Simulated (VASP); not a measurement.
# Mg11CuF24 (a cell with a defect) in VASP: a series of runs

Runs on Mg11CuF24 (a cell with a defect). Level: PBE. Tasks: single point.

All numbers are computed with VASP 6.6.1; they aren't measurements. Logs are shortened: lines on timing, memory, paths and dates and some standing lists are left out, and cuts for length are marked.

### Step 1. The cell of the first run

The cell holds a defect, 36 atoms: a = 6.632 Å, b = 6.632 Å, c = 9.277 Å, α = 90.00°, β = 90.00°, γ = 88.89°.

### Step 2. Single point, PBE

Input file INCAR:

```
PREC     = Accurate       # precision mode
ENCUT    = 520            # plane-wave cutoff, eV
EDIFF    = 1E-6           # SCF threshold, eV
ISMEAR   = -1             # smearing method
SIGMA    = 0.01           # smearing width, eV
LREAL    = Auto         
LASPH    = True           # aspherical terms in the spheres
NELM     = 100            # most SCF steps
ALGO     = Normal         # electronic algorithm
ISIF     = 2              # what is computed and relaxed
LWAVE    = False          # write WAVECAR
LCHARG   = False          # write CHGCAR
GGA      = PE             # functional
NBANDS   = 124            # bands
NELECT   = 202.0        
LUSENCCL = False
```

Input file KPOINTS:

```
Automatic mesh
0
Gamma
  3 3 2
```

Input file POSCAR:

```
Mg11CuF24
1.0
    4.6439750000      4.7349530000      0.0000000000
   -4.6439750000      4.7349530000      0.0000000000
    0.0000000000      0.0000000000      9.2769900000
Cu Mg F
1 11 24
Direct
    0.5000000000      0.0000000000      0.1666666667
    0.5000000000      0.0000000000      0.4994867652
    0.5000000000      0.0000000000      0.8338465682
    0.0000000000      0.5000000000      0.1666666667
    0.0000000000      0.5000000000      0.5008122873
    0.0000000000      0.5000000000      0.8325210461
    0.0000000000      0.0000000000     -0.0017818103
    0.0000000000      0.0000000000      0.3351151437
    0.0000000000      0.0000000000      0.6666666667
    0.5000000000      0.5000000000      0.0009019490
    0.5000000000      0.5000000000      0.3324313844
    0.5000000000      0.5000000000      0.6666666667
    0.4939804442      0.6871497794      0.1666666667
    0.4967613498      0.6936301424      0.5015139447
    0.4967613498      0.6936301424      0.8318193886
    0.9971902986      0.1972987937      0.1666666667
    0.9957872049      0.2009945645      0.5052470620
    0.9957872049      0.2009945645      0.8280862714
    0.5060195558      0.3128502206      0.1666666667
    0.5032386502      0.3063698576      0.5015139447
    0.5032386502      0.3063698576      0.8318193886
    0.0028097014      0.8027012063      0.1666666667
    0.0042127951      0.7990054355      0.5052470620
    0.0042127951      0.7990054355      0.8280862714
    0.2877570647      0.0036514999     -0.0232743866
    0.2877570647      0.0036514999      0.3566077199
    0.3041717828      0.0032571342      0.6666666667
    0.8051050329      0.5034819797     -0.0011772881
    0.8051050329      0.5034819797      0.3345106214
    0.8028431457      0.5039257842      0.6666666667
    0.7122429353      0.9963485001     -0.0232743866
    0.7122429353      0.9963485001      0.3566077199
    0.6958282172      0.9967428658      0.6666666667
    0.1948949671      0.4965180203     -0.0011772881
    0.1948949671      0.4965180203      0.3345106214
    0.1971568543      0.4960742158      0.6666666667
```

Potentials or basis: VASP PAW PBE potentials, release 64 (Cu, Mg, F).

Run with:

```
$ cat potpaw_PBE.64/Cu/POTCAR potpaw_PBE.64/Mg/POTCAR potpaw_PBE.64/F/POTCAR > POTCAR
$ mpirun -np 1 vasp_std > vasp.out
```

OUTCAR:

```text
PREC = Accurate
   ENCUT = 520
   EDIFF = 1E-6
   ISMEAR = -1
   LREAL = Auto
   LASPH = True
   NELM = 100
   ISIF = 2
   GGA = PE
   NELECT = 202.0

 ion  position               nearest neighbor table
   1  0.500  0.000  0.167-  13 2.08  19 2.08  26 2.26  32 2.26  31 2.26  25 2.26   2 3.09   3 3.09

   2  0.500  0.000  0.499-  26 1.93  32 1.93  27 2.02  33 2.02  14 2.03  20 2.03   1 3.09   3 3.10
                             8 3.65   8 3.65
   3  0.500  0.000  0.834-  25 1.93  31 1.93  27 2.02  33 2.02  15 2.03  21 2.03   1 3.09   2 3.10
                             7 3.65   7 3.65
   4  0.000  0.500  0.167-  16 2.01  22 2.01  29 2.02  35 2.02  34 2.02  28 2.02   5 3.10   6 3.10
                            10 3.66  11 3.66  10 3.66  11 3.66
   5  0.000  0.500  0.501-  17 1.98  23 1.98  29 2.01  35 2.01  30 2.02  36 2.02   6 3.08   4 3.10
                             8 3.66   8 3.66  12 3.66   9 3.66   9 3.66  12 3.66
   6  0.000  0.500  0.833-  18 1.98  24 1.98  28 2.01  34 2.01  30 2.02  36 2.02   5 3.08   4 3.10
                             7 3.66   7 3.66  12 3.66   9 3.66   9 3.66  12 3.66
   7  0.000  0.000  0.998-  25 1.92  31 1.92  16 2.04  22 2.04  18 2.07  24 2.07   9 3.08   8 3.13
                             3 3.65   3 3.65   6 3.66   6 3.66
   8  0.000  0.000  0.335-  26 1.92  32 1.92  16 2.04  22 2.04  17 2.07  23 2.07   9 3.08   7 3.13
                             2 3.65   2 3.65   5 3.66   5 3.66
   9  0.000  0.000  0.667-  18 2.00  24 2.00  23 2.00  17 2.00  27 2.02  33 2.02   7 3.08   8 3.08
                             6 3.66   6 3.66   5 3.66   5 3.66
  10  0.500  0.500  0.001-  13 1.98  19 1.98  28 2.02  34 2.02  15 2.03  21 2.03  11 3.08  12 3.10
                             4 3.66   4 3.66
  11  0.500  0.500  0.332-  13 1.98  19 1.98  29 2.02  35 2.02  14 2.03  20 2.03  10 3.08  12 3.10
                             4 3.66   4 3.66
  12  0.500  0.500  0.667-  15 2.00  21 2.00  20 2.00  14 2.00  30 2.01  36 2.01  10 3.10  11 3.10
                             6 3.66   6 3.66   5 3.66   5 3.66
  13  0.494  0.687  0.167-  10 1.98  11 1.98   1 2.08
  14  0.497  0.694  0.502-  12 2.00  11 2.03   2 2.03
  15  0.497  0.694  0.832-  12 2.00  10 2.03   3 2.03
  16  0.997  0.197  0.167-   4 2.01   8 2.04   7 2.04
  17  0.996  0.201  0.505-   5 1.98   9 2.00   8 2.07
[... 17 lines left out ...]
  35  0.195  0.497  0.335-   5 2.01   4 2.02  11 2.02
  36  0.197  0.496  0.667-  12 2.01   6 2.02   5 2.02

  LATTYP: Found a base centered orthorhombic cell.
 ALAT       =     9.2879500000
 B/A-ratio  =     1.0195905447
 C/A-ratio  =     0.9988199764

  Lattice vectors:

 A1 = (   4.6439750000,  -4.7349530000,   0.0000000000)
 A2 = (   4.6439750000,   4.7349530000,   0.0000000000)
 A3 = (   0.0000000000,   0.0000000000,   9.2769900000)

[... 183 lines left out ...]
   EDIFFG = 0.1E-04   stopping-criterion for IOM
   NSW    =      0    number of steps for IOM
[... 5 lines left out ...]
   TEBEG  =    0.0;   TEEND  =   0.0 temperature during run
   PSTRESS=    0.0 pullay stress
   NELECT =     202.0000    total number of electrons
   NUPDOWN=      -1.0000    fix difference up-down
   EMIN   =  10.00;   EMAX   =-10.00  energy-range for DOS
   EFERMI =   0.00;   METHOD = LEGACY
   ISMEAR =    -1;   SIGMA  =   0.01  broadening in eV -4-tet -1-fermi 0-gaus
   EFERMI_NEDOS =   21; number of points for ismear=-14 and -15
   IALGO  =     38    algorithm
   IMIX   =      4    mixing-type and parameters
     AMIX     =   0.40;   BMIX     =  1.00
     AMIX_MAG =   1.60;   BMIX_MAG =  1.00
  volume/ion in A,a.u.               =      11.33        76.48
  Fermi-wavevector in a.u.,A,eV,Ry     =   1.295123  2.447428 22.821651  1.677344
  Thomas-Fermi vector in A             =   2.426663
   LORBIT       =      0    0 simple, 1 ext, 2 COOP (PROOUT), +10 PAW based schemes
   GGA     = PE    functional components
   LHFCALC =     F    Hartree Fock is set to
   AEXX    =    0.0000 exact exchange contribution
   IVDW    =     0    specifies the selected vdW correction
   LEPSILON=     F    determine dielectric tensor
   LRPA    =     F    only Hartree local field effects (RPA)
 non-spin polarized calculation
  energy-cutoff  :      520.00
  volume of cell :      407.98
 maximum number of plane-waves:     11018
 NGX is ok and might be reduce to    50
   NGX = 25   NGY = 25   NGZ = 35

 number of electron     202.0000170 magnetization

 Free energy of the ion-electron system (eV)
  ---------------------------------------------------
  ext. energy  EPLUGINS =         0.00000000
  ---------------------------------------------------
  free energy    TOTEN  =      -182.66020213 eV

  energy without entropy =     -182.66020213  energy(sigma->0) =     -182.66020213

 E-fermi :   4.5826     XC(G=0):  -9.6405

 val. band max:        4.2839079292   @ k =   0.3333   0.3333   0.5000
 cond. band min:       5.2399005671   @ k =   0.0000   0.0000   0.0000
 fundamental gap:      0.9559926379
 Fermi energy:         4.5825951459

 k-point     1 :       0.0000    0.0000    0.0000
  band No.  band energies     occupation
      1     -22.1702      2.00000
      2     -21.8789      2.00000
      3     -21.8762      2.00000
      4     -21.7190      2.00000
      5     -21.7005      2.00000
      6     -21.6137      2.00000
[... 1149 lines left out ...]
    112      10.8722      0.00000
    113      11.0692      0.00000
 [bands above 113 left out]

------------------------ aborting loop because EDIFF is reached ----------------------------------------

  FORCE on cell =-STRESS in cart. coord.  units (eV):
  Direction    XX          YY          ZZ          XY          YZ          ZX
  --------------------------------------------------------------------------------------
  -------------------------------------------------------------------------------------
  Total       11.9059821     10.0093875     11.0591755      0.6154226      0.0000000      0.0000000
  in kB       46.7555509     39.3075028     43.4300874      2.4168040      0.0000000      0.0000000
  external PRESSURE =      43.1643804 kB  Pullay stress =       0.0000000 kB

 VOLUME and BASIS-vectors are now :
 -----------------------------------------------------------------------------
  energy-cutoff  :      520.00
  volume of cell :      407.98
      direct lattice vectors                 reciprocal lattice vectors
     4.643975000  4.734953000  0.000000000     0.107666385  0.105597669 -0.000000000
    -4.643975000  4.734953000  0.000000000    -0.107666385  0.105597669  0.000000000
     0.000000000  0.000000000  9.276990000     0.000000000 -0.000000000  0.107793584

 POSITION                                       TOTAL-FORCE (eV/Angst)
 -----------------------------------------------------------------------------------
      2.32199      2.36748      1.54617         0.000000      0.000000      0.000000
      2.32199      2.36748      4.63373         0.000000      0.000000     -0.003807
      2.32199      2.36748      7.73559         0.000000      0.000000      0.003807
     -2.32199      2.36748      1.54617         0.000000      0.000000      0.000000
     -2.32199      2.36748      4.64603         0.000000      0.000000      0.002432
     -2.32199      2.36748      7.72329         0.000000      0.000000     -0.002432
[... 28 lines left out ...]
     -1.40073      3.27381      3.10325        -0.000829     -0.004633      0.003198
     -1.38816      3.28242      6.18466        -0.000273     -0.000214     -0.000000
 -----------------------------------------------------------------------------------
    total drift:                               -0.000000     -0.000000      0.000240

  FREE ENERGIE OF THE ION-ELECTRON SYSTEM (eV)
  ---------------------------------------------------
  free  energy   TOTEN  =      -182.6602021265 eV

  energy  without entropy=     -182.6602021265  energy(sigma->0) =     -182.66020213
```

OSZICAR:

```text
N       E                     dE             d eps       ncg     rms          rms(c)
DAV:   1     0.216234422505E+04    0.21623E+04   -0.10358E+05  2480   0.162E+03
DAV:   2     0.346931524327E+02   -0.21277E+04   -0.20425E+04  2912   0.425E+02
DAV:   3    -0.191568253677E+03   -0.22626E+03   -0.22332E+03  2836   0.155E+02
DAV:   4    -0.199206153552E+03   -0.76379E+01   -0.76005E+01  3416   0.347E+01
DAV:   5    -0.199328675710E+03   -0.12252E+00   -0.12218E+00  2864   0.343E+00    0.250E+01
DAV:   6    -0.182340689756E+03    0.16988E+02   -0.72240E+01  3056   0.273E+01    0.757E+00
DAV:   7    -0.182506432622E+03   -0.16574E+00   -0.19616E+00  3400   0.535E+00    0.485E+00
DAV:   8    -0.182646023737E+03   -0.13959E+00   -0.45535E-01  3488   0.342E+00    0.120E+00
DAV:   9    -0.182656086612E+03   -0.10063E-01   -0.12228E-01  3664   0.184E+00    0.332E-01
DAV:  10    -0.182658514982E+03   -0.24284E-02   -0.12576E-02  2920   0.468E-01    0.163E-01
DAV:  11    -0.182660493331E+03   -0.19783E-02   -0.28462E-03  3568   0.273E-01    0.138E-01
DAV:  12    -0.182660221047E+03    0.27228E-03   -0.10183E-03  3592   0.147E-01    0.459E-02
DAV:  13    -0.182660208961E+03    0.12086E-04   -0.28554E-04  2784   0.624E-02    0.149E-02
DAV:  14    -0.182660206377E+03    0.25838E-05   -0.39743E-05  3256   0.428E-02    0.109E-02
DAV:  15    -0.182660202935E+03    0.34417E-05   -0.14705E-05  3104   0.189E-02    0.726E-03
DAV:  16    -0.182660202126E+03    0.80884E-06   -0.63041E-06  2960   0.139E-02
   1 F= -.18266020E+03 E0= -.18266020E+03  d E =-.274462E-13
```

Wall time 3.7 min (1 × NVIDIA H100 80GB with 1 thread of Intel Xeon Platinum 8481C at 2.70GHz (Sapphire Rapids), shared host); peak memory 1.5 GiB.

Results:

* Free energy: -182.6602 eV
* Largest force: 0.037 eV/Å

Forces on the atoms (eV/Å):
```
Cu   0.000  0.000  0.000
Mg   0.000  0.000 -0.004
Mg   0.000  0.000  0.004
Mg   0.000  0.000  0.000
Mg   0.000  0.000  0.002
Mg   0.000  0.000 -0.002
Mg   0.000  0.000  0.003
Mg   0.000  0.000 -0.003
Mg   0.000  0.000  0.000
Mg   0.000  0.000 -0.013
Mg   0.000  0.000  0.013
Mg   0.000  0.000  0.000
F    0.029 -0.023  0.000
F    0.002  0.002  0.000
F    0.002  0.002  0.000
F    0.002 -0.003  0.000
F    0.003  0.000  0.000
F    0.003  0.000  0.000
F   -0.029  0.023  0.000
F   -0.002 -0.002  0.000
F   -0.002 -0.002  0.000
F   -0.002  0.003  0.000
F   -0.003  0.000  0.000
F   -0.003  0.000  0.000
F   -0.014 -0.011 -0.028
F   -0.014 -0.011  0.028
F    0.006  0.009  0.000
F    0.001  0.005 -0.003
F    0.001  0.005  0.003
F    0.000  0.000  0.000
F    0.014  0.011 -0.028
F    0.014  0.011  0.028
F   -0.006 -0.009  0.000
F   -0.001 -0.005 -0.003
F   -0.001 -0.005  0.003
F    0.000  0.000  0.000
```

Caveat: the cell carries a net charge on a neutralising background, which shifts energy and pressure; the cell is charged against a uniform background, so pressure and absolute levels hang on convention.

### Step 3. Single point, PBE

Input file INCAR:

```
ALGO     = Normal         # electronic algorithm
EDIFF    = 1E-6           # SCF threshold, eV
ENCUT    = 520            # plane-wave cutoff, eV
GGA      = PE             # functional
ISIF     = 2              # what is computed and relaxed
ISMEAR   = -1             # smearing method
LASPH    = True           # aspherical terms in the spheres
LCHARG   = False          # write CHGCAR
LREAL    = Auto         
LUSENCCL = False        
LWAVE    = False          # write WAVECAR
NBANDS   = 124            # bands
NELECT   = 202.0        
NELM     = 100            # most SCF steps
PREC     = Accurate       # precision mode
SIGMA    = 0.01           # smearing width, eV
```

Input file KPOINTS:

```
k-points
0
Gamma
  3 3 2
```

Input file POSCAR:

```
Mg11CuF24
1.0
    4.6439750000      4.7349530000      0.0000000000
   -4.6439750000      4.7349530000      0.0000000000
    0.0000000000      0.0000000000      9.2769900000
Cu Mg F
1 11 24
Direct
    0.5000000000      0.0000000000      0.1666666667
    0.5000000000      0.0000000000      0.5000000000
    0.5000000000      0.0000000000      0.8333333333
    0.0000000000      0.5000000000      0.1666666667
    0.0000000000      0.5000000000      0.5000000000
    0.0000000000      0.5000000000      0.8333333333
    0.0000000000      0.0000000000      0.0000000000
    0.0000000000      0.0000000000      0.3333333333
    0.0000000000      0.0000000000      0.6666666667
    0.5000000000      0.5000000000      0.0000000000
    0.5000000000      0.5000000000      0.3333333333
    0.5000000000      0.5000000000      0.6666666667
    0.4828240000      0.6969920000      0.1666666667
    0.4828240000      0.6969920000      0.5000000000
    0.4828240000      0.6969920000      0.8333333333
    0.9828240000      0.1969920000      0.1666666667
    0.9828240000      0.1969920000      0.5000000000
    0.9828240000      0.1969920000      0.8333333333
    0.5171760000      0.3030080000      0.1666666667
    0.5171760000      0.3030080000      0.5000000000
    0.5171760000      0.3030080000      0.8333333333
    0.0171760000      0.8030080000      0.1666666667
    0.0171760000      0.8030080000      0.5000000000
    0.0171760000      0.8030080000      0.8333333333
    0.3030080000      0.0171760000      0.0000000000
    0.3030080000      0.0171760000      0.3333333333
    0.3030080000      0.0171760000      0.6666666667
    0.8030080000      0.5171760000      0.0000000000
    0.8030080000      0.5171760000      0.3333333333
    0.8030080000      0.5171760000      0.6666666667
    0.6969920000      0.9828240000      0.0000000000
    0.6969920000      0.9828240000      0.3333333333
    0.6969920000      0.9828240000      0.6666666667
    0.1969920000      0.4828240000      0.0000000000
    0.1969920000      0.4828240000      0.3333333333
    0.1969920000      0.4828240000      0.6666666667
```

Potentials or basis: VASP PAW PBE potentials, release 64 (Cu, Mg, F).

Run with:

```
$ cat potpaw_PBE.64/Cu/POTCAR potpaw_PBE.64/Mg/POTCAR potpaw_PBE.64/F/POTCAR > POTCAR
$ mpirun -np 1 vasp_std > vasp.out
```

Wall time 5.4 min (1 × NVIDIA H100 80GB with 1 thread of Intel Xeon Platinum 8481C at 2.70GHz (Sapphire Rapids), shared host); peak memory 1.5 GiB.

The run converged. Its results:

| Quantity | Value |
| --- | --- |
| Free energy | -181.4597 eV |
| Largest force | 2.086 eV/Å |

Forces on the atoms (eV/Å):
```
Cu   0.000  0.000  0.000
Mg   0.000  0.000 -1.050
Mg   0.000  0.000  1.050
Mg   0.000  0.000  0.000
Mg   0.000  0.000 -0.295
Mg   0.000  0.000  0.295
Mg   0.000  0.000  0.455
Mg   0.000  0.000 -0.455
Mg   0.000  0.000  0.000
Mg   0.000  0.000  0.791
Mg   0.000  0.000 -0.791
Mg   0.000  0.000  0.000
F    1.216 -1.273  0.000
F    0.178 -0.089  0.269
F    0.178 -0.089 -0.269
F   -0.057  0.202  0.000
F   -0.030  0.124  0.238
F   -0.030  0.124 -0.238
F   -1.216  1.273  0.000
F   -0.178  0.089  0.269
F   -0.178  0.089 -0.269
F    0.057 -0.202  0.000
F    0.030 -0.124  0.238
F    0.030 -0.124 -0.238
F   -0.871 -0.856 -1.691
F   -0.871 -0.856  1.691
F    0.063 -0.036  0.000
F    0.201  0.075 -0.213
F    0.201  0.075  0.213
F    0.099 -0.006  0.000
F    0.871  0.856 -1.691
F    0.871  0.856  1.691
F   -0.063  0.036  0.000
F   -0.201 -0.075 -0.213
F   -0.201 -0.075  0.213
F   -0.099  0.006  0.000
```

Levels at points of the mesh, in eV from the Fermi level:
```tsv
k point	band 99	band 100	band 101	band 102	band 103	band 104
(0.00, 0.00, 0.00)	-0.90	-0.18	-0.11	-0.04	2.49	2.55
(0.00, 0.00, 0.50)	-0.90	-0.16	-0.04	0.46	0.91	4.07
```

Caveat: the cell carries a net charge on a neutralising background, which shifts energy and pressure; the cell is charged against a uniform background, so pressure and absolute levels hang on convention.
